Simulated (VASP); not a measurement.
Set up this calculation in VASP 6.6.1, as the native input.

```
Task                   : electric field gradients
Functional             : PBEsol
Potentials or basis    : VASP PAW PBE potentials, release 64 (Ir)
Cutoff                 : 400 eV
k mesh                 : 8 × 8 × 8
Occupations            : fermi-dirac, width 0.05 eV
Spin                   : no spin polarisation
Dipole correction      : no
Further INCAR settings : ALGO = Normal; EDIFF = 1e-08; NBANDS = 46
```

The structure of Ir lies in POSCAR:

```
Ir
1.0
    0.0000000000      3.8298453485      3.8298453485
    3.8298453485      0.0000000000      3.8298453485
    3.8298453485      3.8298453485      0.0000000000
Ir
8
Direct
    0.0000000000      0.0000000000      0.0000000000
    0.0000000000      0.0000000000      0.5000000000
    0.0000000000      0.5000000000      0.0000000000
    0.0000000000      0.5000000000      0.5000000000
    0.5000000000      0.0000000000      0.0000000000
    0.5000000000      0.0000000000      0.5000000000
    0.5000000000      0.5000000000      0.0000000000
    0.5000000000      0.5000000000      0.5000000000
```

These files were run (other wordings do the same):

INCAR

```
SYSTEM = Ir
PREC = Accurate
ENCUT = 400
EDIFF = 1E-8
ISMEAR = -1
SIGMA = 0.05
LREAL = .FALSE.
LASPH = .TRUE.
NELM = 120
ALGO = Normal
ISIF = 2
LWAVE = .FALSE.
LCHARG = .FALSE.
GGA = PS
LEFG = .TRUE.
NBANDS = 46
GGA_COMPAT = .FALSE.
```

KPOINTS

```
regular mesh
0
G
  8 8 8
  0 0 0
```

Potentials or basis: VASP PAW PBE potentials, release 64 (Ir).

The run is started by

```sh
$ cat potpaw_PBE.64/Ir/POTCAR > POTCAR
$ mpirun -np 1 vasp_std > vasp.out
```

It gave:

* Pressure: 1.5 GPa
* Band gap on the k mesh: zero (bands 36 and 37 overlap by 2.31 eV)
* Largest electric field gradient by atom: under 0.05 V/Å² on every atom

Caveat: the PAW data sets were made with another functional, which shifts forces and pressure a little; spin-orbit coupling is left out, which moves the levels of the heavy elements.

Wall time 2.8 min on 1 thread of Intel(R) Xeon(R) Processor (Emerald Rapids), with other jobs on the host, peak memory 0.23 GiB.
